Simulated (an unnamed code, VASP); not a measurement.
## LuAlN2: VASP beside the unnamed code

```
Al Lu N
1.0
     1.54998    0.89488    4.98267
    -1.54998    0.89488    4.98267
     0.00000   -1.78976    4.98267
Al Lu N
1 1 2
Direct
  0.00000 0.00000 0.00000
  0.50000 0.50000 0.50000
  0.25946 0.25946 0.25946
  0.74054 0.74054 0.74054
```

Alike in both runs: task single point; functional PBE; k mesh 8 × 8 × 8; no spin polarisation.

|  | VASP | unnamed code |
| --- | --- | --- |
| version | VASP 6.6.1 | unnamed code |
| potentials or method | VASP PAW PBE potentials, release 64 (Al, Lu, N_h) | plane waves, PAW |
| plane-wave cutoff (eV) | 1330 | 420 |
| occupations | gaussian, width 0.01 eV | fixed |
| valence electrons in the cell | 38 | 38 |

The unnamed code gave:

| Property | Result |
| --- | --- |
| gap on the k mesh at the Fermi level (eV) | 0.47 |
| pressure (GPa) | 14.2 |
| traceless stress, the component that is largest in VASP (GPa) | 0.17 |
| rms of the force components (eV/Å) | 0.084 |

Q: Which values does VASP return?

A: gap on the k mesh at the Fermi level (eV): 0.47; pressure (GPa): 14.9; traceless stress, the component that is largest in VASP (GPa): 0.19; rms of the force components (eV/Å): 0.118.

Atom by atom the forces differ by 0.035 eV/Å (rms over components).

Spin-orbit coupling is off throughout.

Run times:

|  | VASP | unnamed code |
| --- | --- | --- |
| wall time | not given | 2 s |
| run on | 1 core | 2 threads |
| processor | Intel Xeon Platinum 8375C (Ice Lake) | Arm Neoverse V2 |
| launch command | `mpirun -np 1 vasp_std > vasp.out` | `dft run input.yaml --threads 2 --pin off --max-ram 2764MiB --backend cpu --events-out ev --progress --plain --runs-dir out` |

Each run was timed once on a host shared with other jobs, which can slow it. A time includes anything else that the run computed. The unnamed code was a development build. These times show the scale of the cost.
